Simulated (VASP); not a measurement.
# V2Si in VASP: notebook

V2Si is run at these levels: PBE; tasks: relaxation of cell and atoms, single point.

All numbers are computed with VASP 6.6.1; they aren't measurements. Logs are shortened: lines on timing, memory, paths and dates and some standing lists are left out, and cuts for length are marked.

## Step 1: The cell of the first run

It takes space group Fm-3m (No. 225, cubic). The conventional cell has a = 5.337 Å, b = 5.337 Å, c = 5.337 Å, α = 90.00°, β = 90.00°, γ = 90.00°. Within 3.1 Å of V (site symmetry -43m) lie 4 Si at 2.31 Å and 6 V at 2.67 Å. Si (site symmetry m-3m) has 8 V at 2.31 Å within 3.1 Å.

The cell was generated, and may not be a known phase.

## Step 2: Relaxation of cell and atoms, PBE, collinear spin, ferromagnetic start

The input, INCAR:

```
SYSTEM = V2Si
  PREC = Accurate
  ENCUT = 600
  EDIFF = 1E-6
  ISMEAR = 0
  SIGMA = 0.1
  LREAL = .False.
  LASPH = .True.
  NELM = 150
  ALGO = Normal
  ISIF = 3
  LWAVE = .False.
  LCHARG = .False.
  ISPIN = 2
  MAGMOM = 2 2 0
  LORBIT = 11
  LMAXMIX = 4
  GGA = PE
  IBRION = 2
  NSW = 90
  EDIFFG = -0.04
```

The input, KPOINTS:

```
Automatic mesh
0
Gamma
  6 6 6
  0 0 0
```

The input, POSCAR:

```
V2Si
1.0
    0.0000000000      2.6686789300      2.6686789300
    2.6686789300      0.0000000000      2.6686789300
    2.6686789300      2.6686789300      0.0000000000
V Si
2 1
Direct
    0.2500000000      0.2500000000      0.2500000000
    0.7500000000      0.7500000000      0.7500000000
    0.0000000000      0.0000000000      0.0000000000
```

Potentials or basis: VASP PAW PBE potentials, release 64 (V_sv, Si).

On the command line:

```console
$ cat potpaw_PBE.64/V_sv/POTCAR potpaw_PBE.64/Si/POTCAR > POTCAR
$ mpirun -np 1 vasp_std > vasp.out
```

OUTCAR:

```text
SYSTEM = V2Si
   PREC = Accurate
   ENCUT = 600
   EDIFF = 1E-6
   ISMEAR = 0
   LREAL = .False.
   LASPH = .True.
   NELM = 150
   ISIF = 3
   ISPIN = 2
   LORBIT = 11
   GGA = PE
   IBRION = 2
   NSW = 90
   EDIFFG = -0.04

 ion  position               nearest neighbor table
   1  0.250  0.250  0.250-   3 2.31   3 2.31   3 2.31   3 2.31   2 2.67   2 2.67   2 2.67   2 2.67
                             2 2.67   2 2.67
   2  0.750  0.750  0.750-   3 2.31   3 2.31   3 2.31   3 2.31   1 2.67   1 2.67   1 2.67   1 2.67
                             1 2.67   1 2.67
   3  0.000  0.000  0.000-   2 2.31   2 2.31   2 2.31   1 2.31   2 2.31   1 2.31   1 2.31   1 2.31

  LATTYP: Found a face centered cubic cell.
 ALAT       =     5.3373578600

  Lattice vectors:

 A1 = (   0.0000000000,   2.6686789300,   2.6686789300)
 A2 = (   2.6686789300,   0.0000000000,   2.6686789300)
 A3 = (   2.6686789300,   2.6686789300,   0.0000000000)

Analysis of symmetry for initial positions (statically):
=====================================================================
 Subroutine PRICEL returns:
 Original cell was already a primitive cell.

 Routine SETGRP: Setting up the symmetry group for a
 face centered cubic supercell.

 Subroutine GETGRP returns: Found 48 space group operations
 (whereof 48 operations were pure point group operations)
 out of a pool of 48 trial point group operations.

The static configuration has the point symmetry O_h .

Analysis of symmetry for dynamics (positions and initial velocities):
=====================================================================
 Subroutine PRICEL returns:
 Original cell was already a primitive cell.

 Routine SETGRP: Setting up the symmetry group for a
 face centered cubic supercell.

 Subroutine GETGRP returns: Found 48 space group operations
 (whereof 48 operations were pure point group operations)
 out of a pool of 48 trial point group operations.

The dynamic configuration has the point symmetry O_h .

Analysis of structural, dynamic, and magnetic symmetry:
=====================================================================
 Subroutine PRICEL returns:
 Original cell was already a primitive cell.

 Routine SETGRP: Setting up the symmetry group for a
 face centered cubic supercell.

 Subroutine GETGRP returns: Found 48 space group operations
 (whereof 48 operations were pure point group operations)
 out of a pool of 48 trial point group operations.

The overall configuration has the point symmetry O_h .

 Subroutine INISYM returns: Found 48 space group operations
 (whereof 48 operations are pure point group operations),
 and found     1 'primitive' translations

----------------------------------------------------------------------------------------
[... 91 lines left out ...]
   NFREE  =      1    steps in history (QN), initial steepest desc. (CG)
   ISIF   =      3    stress and relaxation
   ISYM   =      2    0-nonsym 1-usesym 2-fastsym
   POTIM  = 0.5000    time-step for ionic-motion
   TEBEG  =    0.0;   TEEND  =   0.0 temperature during run
   PSTRESS=    0.0 pullay stress
   NELECT =      30.0000    total number of electrons
   NUPDOWN=      -1.0000    fix difference up-down
   EMIN   =  10.00;   EMAX   =-10.00  energy-range for DOS
   EFERMI =   0.00;   METHOD = LEGACY
   ISMEAR =     0;   SIGMA  =   0.10  broadening in eV -4-tet -1-fermi 0-gaus
   EFERMI_NEDOS =   21; number of points for ismear=-14 and -15
   IALGO  =     38    algorithm
   IMIX   =      4    mixing-type and parameters
     AMIX     =   0.40;   BMIX     =  1.00
     AMIX_MAG =   1.60;   BMIX_MAG =  1.00
  volume/ion in A,a.u.               =      12.67        85.51
  Fermi-wavevector in a.u.,A,eV,Ry     =   1.512895  2.858958 31.141732  2.288853
  Thomas-Fermi vector in A             =   2.622759
   LORBIT       =     11    0 simple, 1 ext, 2 COOP (PROOUT), +10 PAW based schemes
   GGA     = PE    functional components
   LHFCALC =     F    Hartree Fock is set to
   AEXX    =    0.0000 exact exchange contribution
   IVDW    =     0    specifies the selected vdW correction
   LEPSILON=     F    determine dielectric tensor
   LRPA    =     F    only Hartree local field effects (RPA)
 conjugate gradient relaxation of ions
 spin polarized calculation
 Gauss-broadening in eV      SIGMA  =   0.10
  energy-cutoff  :      600.00
  volume of cell :       38.01
 maximum number of plane-waves:      1303
   NGX = 15   NGY = 15   NGZ = 15

--------------------------------------- Ionic step        1  -------------------------------------------

 number of electron      30.0000009 magnetization       0.0169178

 Free energy of the ion-electron system (eV)
  ---------------------------------------------------
  ext. energy  EPLUGINS =         0.00000000
  ---------------------------------------------------
  free energy    TOTEN  =       -22.38453604 eV

  energy without entropy =      -22.35867037  energy(sigma->0) =      -22.37160321

 E-fermi :  10.8499     XC(G=0): -12.5436

 val. band max:       10.8438584300   @ k =   0.5000   0.1667   0.0000
 cond. band min:      10.8941050700   @ k =   0.5000   0.3333   0.1667
 fundamental gap:      0.0502466400
 Fermi energy:        10.8498841157

 spin component 1

 k-point     1 :       0.0000    0.0000    0.0000
  band No.  band energies     occupation
      1     -53.2115      1.00000
      2     -53.0153      1.00000
      3     -27.2189      1.00000
      4     -27.2189      1.00000
      5     -27.2189      1.00000
      6     -26.8322      1.00000
[... 874 lines left out ...]
--------------------------------------- Ionic step        4  -------------------------------------------

 number of electron      30.0000007 magnetization       0.0003815

 Free energy of the ion-electron system (eV)
  ---------------------------------------------------
  ext. energy  EPLUGINS =         0.00000000
  ---------------------------------------------------
  free energy    TOTEN  =       -23.27407836 eV

  energy without entropy =      -23.24361528  energy(sigma->0) =      -23.25884682

 E-fermi :   8.5318     XC(G=0): -11.5836

 val. band max:        8.5184765558   @ k =  -0.3333   0.3333   0.0000
 cond. band min:       8.5387028457   @ k =  -0.3333   0.3333   0.1667
 fundamental gap:      0.0202262899
 Fermi energy:         8.5317735505

 spin component 1

 k-point     1 :       0.0000    0.0000    0.0000
  band No.  band energies     occupation
      1     -55.7750      1.00000
      2     -55.6870      1.00000
      3     -29.6919      1.00000
      4     -29.6919      1.00000
      5     -29.6919      1.00000
      6     -29.4843      1.00000
[... 790 lines left out ...]
  FREE ENERGIE OF THE ION-ELECTRON SYSTEM (eV)
  ---------------------------------------------------
  free  energy   TOTEN  =       -23.2740783644 eV

  energy  without entropy=      -23.2436152826  energy(sigma->0) =      -23.25884682

 reached required accuracy - stopping structural energy minimisation

 total charge

# of ion       s       p       d       tot
------------------------------------------
    1        2.270   6.193   3.068  11.531
    2        2.270   6.193   3.068  11.531
    3        0.768   1.047   0.000   1.815
--------------------------------------------------
tot          5.307  13.434   6.136  24.878

 magnetization (x)

# of ion       s       p       d       tot
------------------------------------------
    1        0.000   0.000   0.000   0.000
    2        0.000   0.000   0.000   0.000
    3       -0.000  -0.000   0.000  -0.000
--------------------------------------------------
tot          0.000  -0.000   0.000   0.000
```

CONTCAR:

```text
V2Si
   1.00000000000000
    -0.0000000000000000    2.8460824634362232    2.8460824634362232
     2.8460824634362232    0.0000000000000000    2.8460824634362232
     2.8460824634362232    2.8460824634362232    0.0000000000000000
  V               Si
     2     1
Direct
     0.2500000000000000    0.2500000000000000    0.2500000000000000
     0.7500000000000000    0.7500000000000000    0.7500000000000000
     0.0000000000000000    0.0000000000000000    0.0000000000000000

  0.00000000E+00  0.00000000E+00  0.00000000E+00
  0.00000000E+00  0.00000000E+00  0.00000000E+00
  0.00000000E+00  0.00000000E+00  0.00000000E+00
```

Wall time 2.4 min (1 thread of Intel Xeon 8581C, shared host); peak memory 0.21 GiB.

Results:

* Free energy: -23.2741 eV
* Relaxed volume: 15.37 Å³/atom
* Relaxed cell: a = 4.025 Å, b = 4.025 Å, c = 4.025 Å, α = 60.00°, β = 60.00°, γ = 60.00°
* Space group after relaxing (to 0.1 Å): Fm-3m (No. 225)
* Energy gained by relaxing: 296.5 meV/atom
* Ionic steps: 4
* Pressure after relaxing: -0.3 GPa
* Band gap on the k mesh: zero (filled and empty bands overlap)
* Net moment: 0.00 μB per cell
* Valence electrons inside the program's atomic spheres: V 11.53; Si 1.81

Step by step:
```
step  energy change (eV)  largest force (eV/Å)  pressure (GPa)  volume (Å³)
   1              0.0000                0.0000           41.67        38.01
   2              0.2604                0.0000          -22.55        59.18
   3             -0.8876                0.0000           -1.41        46.47
   4             -0.8895                0.0000           -0.27        46.11
```

Final structure:
```
V Si
1.0
     0.00000    2.84608    2.84608
     2.84608    0.00000    2.84608
     2.84608    2.84608    0.00000
V Si
2 1
Direct
  0.25000 0.25000 0.25000
  0.75000 0.75000 0.75000
  0.00000 0.00000 0.00000
```

Caveat: the volume moved by over 15 % at a fixed basis, so the end points are rough; the moments typed at the start vanished in this run.

## Step 3: Single point, PBE

The input, INCAR:

```
SYSTEM = V2Si
  PREC = Accurate
  ENCUT = 520
  EDIFF = 1E-6
  ISMEAR = 0
  SIGMA = 0.2
  LREAL = .False.
  LASPH = .True.
  NELM = 60
  ALGO = Fast
  ISIF = 2
  LWAVE = .False.
  LCHARG = .False.
  GGA = PE
  NBANDS = 39
```

KPOINTS is that of step 2.

The input, POSCAR:

```
V2Si
1.0
   -0.0321916809     -2.8472715232     -2.8407506612
   -2.8790422060      0.0034892972     -2.8763116608
    2.7670220773      2.8418347781     -5.6430375595
V Si
4 2
Direct
    0.6340645651      0.6215766519      0.1216750992
    0.1327619489      0.1222002654      0.6216251672
    0.8658515286      0.8784541119      0.3783387411
    0.3672885577      0.3778046209      0.8783497565
    1.0008197816      0.9996211764     -0.0000121381
    0.4992136181      0.5003431734      0.5000233742
```

Potentials or basis: VASP PAW PBE potentials, release 64 (V_sv, Si).

On the command line:

```console
$ cat potpaw_PBE.64/V_sv/POTCAR potpaw_PBE.64/Si/POTCAR > POTCAR
$ mpirun -np 1 vasp_std > vasp.out
```

OUTCAR:

```text
SYSTEM = V2Si
   PREC = Accurate
   ENCUT = 520
   EDIFF = 1E-6
   ISMEAR = 0
   LREAL = .False.
   LASPH = .True.
   NELM = 60
   ISIF = 2
   GGA = PE

 ion  position               nearest neighbor table
   1  0.634  0.622  0.122-   5 2.46   6 2.46   5 2.46   5 2.46   4 2.78   4 2.83   4 2.84   3 2.84
                             3 2.85   3 2.92
   2  0.133  0.122  0.622-   5 2.46   6 2.46   6 2.46   6 2.46   3 2.78   3 2.83   3 2.84   4 2.85
                             4 2.85   4 2.91
   3  0.866  0.878  0.378-   6 2.46   5 2.46   6 2.46   6 2.46   2 2.78   2 2.83   2 2.84   1 2.84
                             1 2.85   1 2.92
   4  0.367  0.378  0.878-   6 2.46   5 2.46   5 2.46   5 2.46   1 2.78   1 2.83   1 2.84   2 2.85
                             2 2.85   2 2.91
   5  0.001  1.000  1.000-   1 2.46   2 2.46   3 2.46   4 2.46   4 2.46   4 2.46   1 2.46   1 2.46

   6  0.499  0.500  0.500-   4 2.46   3 2.46   1 2.46   2 2.46   2 2.46   2 2.46   3 2.46   3 2.46

  LATTYP: Found a triclinic cell.
 ALAT       =     7.0293380693
 B/A-ratio  =     0.5789523368
 C/A-ratio  =     0.9861702065
 COS(alpha) =     0.0007460447
 COS(beta)  =     0.1717697368
 COS(gamma) =     0.8693863841

  Lattice vectors:

 A1 = (   5.7258927311,  -2.8542501176,   2.9118726604)
 A2 = (   2.8790422060,  -0.0034892972,   2.8763116608)
 A3 = (  -2.7992137582,  -5.6891063013,   2.8022868983)

Analysis of symmetry for initial positions (statically):
=====================================================================
 Subroutine PRICEL returns:
 Original cell was already a primitive cell.

 Routine SETGRP: Setting up the symmetry group for a
 triclinic supercell.

 Subroutine GETGRP returns: Found  1 space group operations
 (whereof  1 operations were pure point group operations)
 out of a pool of  2 trial point group operations.

The static configuration has the point symmetry C_1 .

Analysis of symmetry for dynamics (positions and initial velocities):
[... 143 lines left out ...]
   LORBIT       =      0    0 simple, 1 ext, 2 COOP (PROOUT), +10 PAW based schemes
   GGA     = PE    functional components
   LHFCALC =     F    Hartree Fock is set to
   AEXX    =    0.0000 exact exchange contribution
   IVDW    =     0    specifies the selected vdW correction
   LEPSILON=     F    determine dielectric tensor
   LRPA    =     F    only Hartree local field effects (RPA)
 non-spin polarized calculation
 RMM-DIIS sequential band-by-band and
 Gauss-broadening in eV      SIGMA  =   0.20
  energy-cutoff  :      520.00
  volume of cell :       91.93
 maximum number of plane-waves:      2498
 NGX is ok and might be reduce to    30
   NGX = 15   NGY = 15   NGZ = 25

 number of electron      60.0000001 magnetization

 Free energy of the ion-electron system (eV)
  ---------------------------------------------------
  ext. energy  EPLUGINS =         0.00000000
  ---------------------------------------------------
  free energy    TOTEN  =       -46.63698828 eV

  energy without entropy =      -46.50465026  energy(sigma->0) =      -46.57081927

 E-fermi :   8.5563     XC(G=0): -11.5991

 val. band max:        8.5546511268   @ k =  -0.3333   0.3333   0.1667
 cond. band min:       8.5563155646   @ k =   0.3333   0.1667   0.0000
 fundamental gap:      0.0016644378
 Fermi energy:         8.5562552601

 k-point     1 :       0.0000    0.0000    0.0000
  band No.  band energies     occupation
      1     -55.7344      2.00000
      2     -55.6935      2.00000
      3     -55.6840      2.00000
      4     -55.6444      2.00000
      5     -29.6602      2.00000
      6     -29.6532      2.00000
[... 997 lines left out ...]
     38       9.6881      0.00000
     39       9.8453      0.00000

 [... further k-points ...]

------------------------ aborting loop because EDIFF is reached ----------------------------------------

  FORCE on cell =-STRESS in cart. coord.  units (eV):
  Direction    XX          YY          ZZ          XY          YZ          ZX
  --------------------------------------------------------------------------------------
  -------------------------------------------------------------------------------------
  Total        0.0465062      0.1141176      0.0848751     -0.0090578      0.0022967      0.0182989
  in kB        0.8105518      1.9889433      1.4792791     -0.1578671      0.0400298      0.3189292
  external PRESSURE =       1.4262581 kB  Pullay stress =       0.0000000 kB

 VOLUME and BASIS-vectors are now :
 -----------------------------------------------------------------------------
  energy-cutoff  :      520.00
  volume of cell :       91.93
      direct lattice vectors                 reciprocal lattice vectors
    -0.032191681 -2.847271523 -2.840750661     0.088704688 -0.263312091 -0.089108325
    -2.879042206  0.003489297 -2.876311661    -0.262603297  0.087483782 -0.084708751
     2.767022077  2.841834778 -5.643037559     0.089196823  0.087962089 -0.089174791

 POSITION                                       TOTAL-FORCE (eV/Angst)
 -----------------------------------------------------------------------------------
     -1.47328     -1.45740     -4.27568        -0.000310      0.003901     -0.001182
      1.36396      1.38897     -4.23648        -0.000544      0.004511     -0.001045
     -1.51011     -1.38707     -7.12136         0.001638     -0.006815      0.000077
      1.33087      1.45167     -7.08662         0.001915     -0.002945      0.001079
     -0.11099      2.84295     -8.52052        -0.001237      0.002694      0.000103
     -0.07300      0.00133     -5.67894        -0.001462     -0.001346      0.000969
 -----------------------------------------------------------------------------------
    total drift:                               -0.000005     -0.000035     -0.000003

  FREE ENERGIE OF THE ION-ELECTRON SYSTEM (eV)
  ---------------------------------------------------
  free  energy   TOTEN  =       -46.6369882841 eV

  energy  without entropy=      -46.5046502577  energy(sigma->0) =      -46.57081927
```

stdout:

```text
POSCAR found type information on POSCAR V Si
 POSCAR found :  2 types and       6 ions
 scaLAPACK will be used
 LDA part: xc-table for (Slater+PW92), standard interpolation
 POSCAR, INCAR and KPOINTS ok, starting setup
 FFT: planning ... GRIDC
 FFT: planning ... GRID_SOFT
 FFT: planning ... GRID
 WAVECAR not read
 entering main loop
```

Wall time 10 min (1 thread of Intel Xeon 8581C, shared host); peak memory 0.43 GiB.

What came out:

```yaml
Free_energy: -46.6370 eV
Pressure: 0.1 GPa
Largest_force: 0.007 eV/Å
Band_gap_on_the_k_mesh: zero (bands 30 and 31 overlap by 1.14 eV)
```

Forces in eV/Å, atoms in the order of the input:
```
V    0.000  0.004 -0.001
V   -0.001  0.005 -0.001
V    0.002 -0.007  0.000
V    0.002 -0.003  0.001
Si  -0.001  0.003  0.000
Si  -0.001 -0.001  0.001
```

(Part 1 of 2 ends here.)

The gap in the log of VASP goes by the Fermi energy; the results here count the filled bands.